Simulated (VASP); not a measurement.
## ZnSe: single point with PBE+D3(BJ)

ZnSe, a slab with vacuum:

```
Zn Se
1.0
     4.26800    0.00000    0.00000
    -2.13400    3.69620    0.00000
     0.00000    0.00000   28.00000
Zn Se
1 1
Direct
  0.33333 0.66667 0.50000
  0.66667 0.33333 0.50000
```

```
Program                : VASP 6.6.1
Task                   : single point
Functional             : PBE
Dispersion             : D3(BJ)
Potentials or basis    : VASP PAW PBE potentials, release 64 (Zn, Se)
Cutoff                 : 400 eV
k mesh                 : 9 × 9 × 1
Occupations            : gaussian, width 0.02 eV
Spin                   : no spin polarisation
Dipole correction      : yes
Further INCAR settings : ALGO = Normal; EDIFF = 1e-06; NBANDS = 16; NELMDL = -8
```

```
Band gap on the k mesh     : 1.04 eV (least direct gap 1.31 eV)
Dispersion energy per atom : -0.120 eV
```

Levels at points of the mesh, in eV from the valence-band top:
| k point | band 7 | band 8 | band 9 | band 10 | band 11 | band 12 |
| --- | --- | --- | --- | --- | --- | --- |
| (0.00, 0.00, 0.00) | -1.12 | -0.28 | -0.28 | 1.04 | 5.29 | 5.48 |

Run time: 2.9 min on 1 thread of Intel Xeon 8259CL, with other jobs on the host, peak memory 0.42 GiB.
